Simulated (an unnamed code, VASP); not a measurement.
## Two plane-wave programs on MgS

```
Mg S
1.0
     3.52033    0.00000    0.00000
     0.00000    3.52033    0.00000
     0.00000    0.00000    3.52033
Mg S
1 1
Direct
  0.50000 0.50000 0.50000
  0.00000 0.00000 0.00000
```

Change from the starting cell: species swapped into the TaRu type (Pm-3m, No. 221).

Alike in both runs: task relaxation of cell and atoms; functional PBE; k mesh 6 × 6 × 6; occupations gaussian, width 0.1 eV; no spin polarisation.

|  | VASP | unnamed code |
| --- | --- | --- |
| version | VASP 6.6.1 | unnamed code |
| potentials or method | VASP PAW PBE potentials, release 64 (Mg, S), cutoff 600 eV | scalar-relativistic, plane waves, PAW |
| valence electrons in the cell | 8 | 16 |

The unnamed code gave:

| Quantity | Value |
| --- | --- |
| gap on the k mesh at the Fermi level, each at its own relaxed structure (eV) | none |
| relaxed volume (Å³/atom) | 17.58 |
| relaxed cell length with the largest relative difference (Å) | 3.276 |

Problem. Estimate VASP's values.

Solution. gap on the k mesh at the Fermi level, each at its own relaxed structure (eV): none; relaxed volume (Å³/atom): 17.48; relaxed cell length with the largest relative difference (Å): 3.270.

A gap of «none» marks a metal or a gap that the smearing closes. VASP's potentials hold 8 valence electrons a cell and the unnamed code's 16, so a difference there can come from the potentials and not from the codes.

Noted on VASP's run: the volume moved by over 15 %.

Cost of the runs:

|  | VASP | unnamed code |
| --- | --- | --- |
| wall time | not given | 9.4 s |
| run on | 1 core | 1 thread |
| processor | Intel Xeon 6975P-C | Intel Xeon at 2.5 GHz (Skylake/Cascade Lake) |
| launch command | `mpirun -np 1 vasp_std > vasp.out` | `dft run input.yaml --threads 1 --pin off --max-ram 2560MiB --backend cpu --events-out ev --progress --plain --runs-dir out` |

Each time is that of a single run on a host shared with other jobs, which can slow it. The unnamed code's time covers its whole relaxation, of 5 steps. The unnamed code was a development build.
